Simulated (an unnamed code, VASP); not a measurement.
# Pt in VASP and in the unnamed code

```
Pt
1.0
     0.00000    1.86546    1.86546
     1.86546    0.00000    1.86546
     1.86546    1.86546    0.00000
Pt
1
Cartesian
  0.0000 0.0000 0.0000
```

Alike in both runs: task single point; functional LDA; k mesh 23 × 23 × 23; occupations fermi-dirac, width 0.05 eV; collinear spin.

|  | VASP | unnamed code |
| --- | --- | --- |
| version | VASP 6.6.1 | unnamed code |
| potentials or method | VASP PAW LDA potentials, release 64 (Pt), cutoff 520 eV | plane waves (420 eV) with PAW, scalar-relativistic |
| valence electrons in the cell | 10 | 18 |

|  | VASP | unnamed code | unnamed code less VASP |
| --- | --- | --- | --- |
| net moment per atom (μB) | 0.00 | 0.00 | 0.000 |

LDA's correlation is that of Perdew and Zunger in VASP and of Perdew and Wang (1992) in the unnamed code. VASP's potentials hold 10 valence electrons a cell and the unnamed code's 18, so a difference there can come from the potentials and not from the codes. The unnamed code's warnings: seeded moment not kept.

Spin-orbit coupling is off throughout.
